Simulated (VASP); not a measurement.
Set up this calculation in VASP 6.6.1, as the native input.

```
Task                   : single point
Functional             : PBE
Potentials or basis    : VASP PAW PBE potentials, release 64 (Zn, O)
Cutoff                 : 600 eV
k mesh                 : 9 × 9 × 5
Occupations            : fermi-dirac, width 0.05 eV
Spin                   : no spin polarisation
Dipole correction      : no
Further INCAR settings : ALGO = Normal; EDIFF = 1e-06; NBANDS = 26
```

The structure of ZnO lies in POSCAR:

```
ZnO
1.0
    3.2299240000      0.0000000000      0.0000000000
   -1.6149620000      2.7971960000      0.0000000000
    0.0000000000      0.0000000000      5.2145190000
Zn O
2 2
Direct
    0.6666670000      0.3333330000      0.4985410000
    0.3333330000      0.6666670000      0.9985410000
    0.3333330000      0.6666670000      0.3774590000
    0.6666670000      0.3333330000      0.8774590000
```

These files were run (other wordings do the same):

INCAR

```
ALGO     = Normal         # electronic algorithm
EDIFF    = 1E-6           # SCF threshold, eV
ENCUT    = 600            # plane-wave cutoff, eV
GGA      = PE             # functional
GGA_COMPAT= F            
ISIF     = 2              # what is computed and relaxed
ISMEAR   = -1             # smearing method
LASPH    = T              # aspherical terms in the spheres
LCHARG   = F              # write CHGCAR
LREAL    = F              # projectors in reciprocal space
LWAVE    = F              # write WAVECAR
NBANDS   = 26             # bands
NELM     = 120            # most SCF steps
PREC     = Accurate       # precision mode
SIGMA    = 0.05           # smearing width, eV
```

KPOINTS

```
k-points
0
Gamma
  9 9 5
```

Potentials or basis: VASP PAW PBE potentials, release 64 (Zn, O).

The run is started by

```sh
$ cat potpaw_PBE.64/Zn/POTCAR potpaw_PBE.64/O/POTCAR > POTCAR
$ mpirun -np 1 vasp_std > vasp.out
```

Results of the run:

```yaml
Pressure: 7.4 GPa
Band_gap_on_the_k_mesh: 0.79 eV
```

Caveat: the cell stands under pressure; semilocal functionals underestimate gaps, and a narrow one can read as zero.

It took 72 s on 1 thread of Intel Xeon 8481C, on a shared host, peak memory 0.2 GiB.
